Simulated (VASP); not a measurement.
Set up this calculation in VASP 6.6.1, as the native input.

| Item | Value |
| --- | --- |
| Task | single point |
| Functional | LDA |
| Potentials or basis | VASP PAW LDA potentials, release 64 (Sb) |
| Cutoff | 500 eV |
| k mesh | 14 × 14 × 8 |
| Occupations | fermi-dirac, width 0.05 eV |
| Spin | no spin polarisation |
| Dipole correction | no |
| Further INCAR settings | ALGO = Normal; EDIFF = 1e-06; NBANDS = 12 |

The structure of Sb lies in POSCAR:

```
Sb
1.0
    2.9108381259      0.0000000000      0.0000000000
   -1.4554190629      2.5208597633      0.0000000000
    0.0000000000      0.0000000000      4.7587567468
Sb
2
Direct
    0.3333333333      0.6666666667      0.2500000000
    0.6666666667      0.3333333333      0.7500000000
```

This isn't the form of Sb at room conditions, which is rhombohedral.

The input as run:

INCAR

```
PREC = Accurate ; ENCUT = 500
EDIFF = 1E-6 ; ISMEAR = -1
SIGMA = 0.05 ; LREAL = F
LASPH = T ; NELM = 120
ALGO = Normal ; ISIF = 2
LWAVE = F ; LCHARG = F
GGA = CA ; NBANDS = 12
GGA_COMPAT = F
```

KPOINTS

```
Automatic mesh
0
Gamma
  14 14 8
```

Potentials or basis: VASP PAW LDA potentials, release 64 (Sb).

The run is started by

```sh
$ cat potpaw_LDA.64/Sb/POTCAR > POTCAR
$ mpirun -np 1 vasp_std > vasp.out
```

It gave:

```json
{"Pressure": "68.1 GPa", "Band gap on the k mesh": "zero (bands 5 and 6 overlap by 12.09 eV)"}
```

Caveat: the cell stands under pressure; spin-orbit coupling is left out, which moves the levels of the heavy elements.

Wall time 26 s on 1 thread of Intel Xeon 8481C, on a shared host, peak memory 0.16 GiB.
